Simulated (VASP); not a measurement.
A run of VASP 6.6.1 is set up as follows.

Contents of INCAR:

```
SYSTEM = LiSi54
ALGO = Normal
EDIFF = 1E-6
ENCUT = 520
GGA = PE
ISIF = 2
ISMEAR = 0
LASPH = .True.
LCHARG = .False.
LREAL = Auto
LUSENCCL = .False.
LWAVE = .False.
NBANDS = 142
NELECT = 218.0
NELM = 100
PREC = Accurate
SIGMA = 0.02
```

Contents of KPOINTS:

```
k-points
0
Gamma
  2 2 2
  0 0 0
```

Contents of POSCAR:

```
LiSi54
1.0
   -8.2051406323      0.0000000000      8.2051406323
   -8.2051406323     -8.2051406323      0.0000000000
    0.0000000000     -8.2051406323      8.2051406323
Si Li
54 1
Direct
    0.2500136917      0.9203749013      0.2500436729
    0.2504316004      0.5832921963      0.2504602410
    0.2484992143      0.2543962491      0.2485295611
    0.2500125338      0.9203742310      0.5795240098
    0.2500656713      0.5844245961      0.5827330955
    0.2501623789      0.2504541472      0.5827819064
    0.2615277539      0.9124193400      0.9130043391
    0.2504313566      0.5832909775      0.9157726646
    0.2501632930      0.2504544519      0.9165584524
    0.5794918958      0.9203739263      0.2500437947
    0.5827001893      0.5844236211      0.2500991868
    0.5827505236      0.2504543300      0.2501940054
    0.5823839242      0.9179037067      0.5824190241
    0.5827000065      0.5844239258      0.5827332784
    0.5828551532      0.2513262834      0.5828872062
    0.5823838633      0.9179048645      0.9172484467
    0.5848953376      0.5796606924      0.9176991398
    0.5827497924      0.2504528675      0.9165584524
    0.9129674110      0.9124187306      0.2615644382
    0.9157329943      0.5832929884      0.2504645675
    0.9165181728      0.2504578035      0.2501965039
    0.9172098733      0.9179049254      0.5824206085
    0.9176620898      0.5796614236      0.5849310469
    0.9165184775      0.2504560363      0.5827848923
    0.9129669235      0.9124173900      0.9130045828
    0.9176630039      0.5796618502      0.9177006632
    0.9176397258      0.2469564010      0.9176799445
    0.1659835658      0.1697507163      0.1660258564
    0.1692521265      0.8326051687      0.1692919795
    0.1653111824      0.5039401133      0.1653524980
    0.1659844799      0.1697508992      0.4981947517
    0.1666790444      0.8340626086      0.4996063058
    0.1671516140      0.5002743626      0.5002819189
    0.1693741232      0.1647835864      0.8329003495
    0.1692524312      0.8326037671      0.8288076103
    0.1671519797      0.5002739970      0.8322480754
    0.4981631861      0.1697473648      0.1660232360
    0.4995749840      0.8340579774      0.1667160944
    0.5002519986      0.5002723517      0.1671868968
    0.4999630334      0.1675714118      0.4999935021
    0.4995744965      0.8340589524      0.4996047214
    0.4996122777      0.5010551536      0.4996443308
    0.4999629725      0.1675718384      0.8324273533
    0.5084630096      0.8288544712      0.8313193894
    0.5002514502      0.5002707064      0.8322452723
    0.8328655542      0.1647810879      0.1694120872
    0.8287712916      0.8326004765      0.1692920405
    0.8322115739      0.5002741798      0.1671870187
    0.8323956049      0.1675711681      0.4999944771
    0.8312840457      0.8288548368      0.5084968908
    0.8322122443      0.5002727782      0.5002825282
    0.8328647620      0.1647798082      0.8328988870
    0.8312832535      0.8288544103      0.8313198159
    0.8344101347      0.4966557775      0.8344453565
    0.0126794902     -0.0381977609      0.0127345776
```

Potentials or basis: VASP PAW PBE potentials, release 64 (Si, Li_sv).

Run with:

```bash
$ cat potpaw_PBE.64/Si/POTCAR potpaw_PBE.64/Li_sv/POTCAR > POTCAR
$ mpirun -np 1 vasp_std > vasp.out
```

(1) Estimate the largest force.

Answers

(1) 0.633 eV/Å.

Caveat: the cell carries a net charge on a neutralising background, which shifts energy and pressure.

Cost: the PBE single point behind this (55 atoms in its input) took 3.4 min (wall time) on one NVIDIA H100 GPU, with one MPI rank of AMD EPYC 7R13 (Zen 3). The host and GPU were shared, so the time is rough.
